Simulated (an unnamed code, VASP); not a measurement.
Cd in VASP and in the unnamed code

```
CELL_PARAMETERS angstrom
2.96456 0.00000 0.00000
0.00000 2.96456 0.00000
0.00000 0.00000 2.96456
ATOMIC_POSITIONS crystal
Cd 0.00000 0.00000 0.00000
```

Alike in both runs: functional r2SCAN; k mesh 6 × 6 × 6; occupations gaussian, width 0.1 eV; no spin polarisation.

The unnamed code relaxed the structure, and its values are those at the end. VASP's run is a single point on that final structure, the one shown.

```csv
,VASP,unnamed code
version,VASP 6.6.1,unnamed code
potentials or method,"VASP PAW PBE potentials, release 64 (Cd)","scalar-relativistic, plane waves, PAW"
plane-wave cutoff (eV),520,500
valence electrons in the cell,12,20
```

```csv
,VASP,unnamed code,unnamed code less VASP
gap on the k mesh at the Fermi level (eV),none,none,-
pressure (GPa),0.2,0.0,-0.25
```

VASP's potentials were made for PBE, not for r2SCAN. A gap of «none» marks a metal or a gap that the smearing closes. VASP's potentials hold 12 valence electrons a cell and the unnamed code's 20, so a difference there can come from the potentials and not from the codes.
